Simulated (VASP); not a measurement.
Set up this calculation in VASP 6.6.1, as the native input.

* Task: single point
* Functional: PBE
* Potentials or basis: VASP PAW PBE potentials, release 64 (Sn_d, C)
* Cutoff: 600 eV
* k mesh: 4 × 4 × 3
* Occupations: gaussian, width 0.2 eV
* Spin: no spin polarisation
* Dipole correction: no
* Further INCAR settings: ALGO = Normal; EDIFF = 1e-06; NBANDS = 28

The structure of Sn2C3 lies in POSCAR:

```
Sn2C3
1.0
    3.4078334007      0.0000000023      0.0000000000
   -1.7039167023      2.9512702958      0.0000000000
    0.0000000000      0.0000000000      6.8204201282
Sn C
2 3
Direct
    0.3333333333      0.6666666667      0.0615831730
    0.3333333333      0.6666666667      0.4883833916
    0.6666666667      0.3333333333      0.2749467906
    0.0000000000      0.0000000000      0.8731145140
    0.0000000000      0.0000000000      0.6768615809
```

The cell was generated, and may not be a known phase.

The input as run:

INCAR

```
SYSTEM = Sn2C3
PREC = Accurate
ENCUT = 600
EDIFF = 1E-6
ISMEAR = 0
SIGMA = 0.2
LREAL = .FALSE.
LASPH = .TRUE.
NELM = 120
ALGO = Normal
ISIF = 2
LWAVE = .FALSE.
LCHARG = .FALSE.
GGA = PE
NBANDS = 28
GGA_COMPAT = .FALSE.
```

KPOINTS

```
Automatic mesh
0
G
  4 4 3
  0 0 0
```

Potentials or basis: VASP PAW PBE potentials, release 64 (Sn_d, C).

Launch:

```bash
$ cat potpaw_PBE.64/Sn_d/POTCAR potpaw_PBE.64/C/POTCAR > POTCAR
$ mpirun -np 1 vasp_std > vasp.out
```

It gave:

```yaml
Pressure: 0.2 GPa
Largest_force: 0.070 eV/Å
Band_gap_on_the_k_mesh: zero (bands 20 and 21 overlap by 1.88 eV)
```

Caveat: the k points lie up to 0.53 Å⁻¹ apart, too coarse for converged energies and pressures of a metal; spin-orbit coupling is left out, which moves the levels of the heavy elements.

It took 28 s on 1 thread of Intel(R) Xeon(R) Processor (Emerald Rapids), with other jobs on the host, peak memory 0.2 GiB.
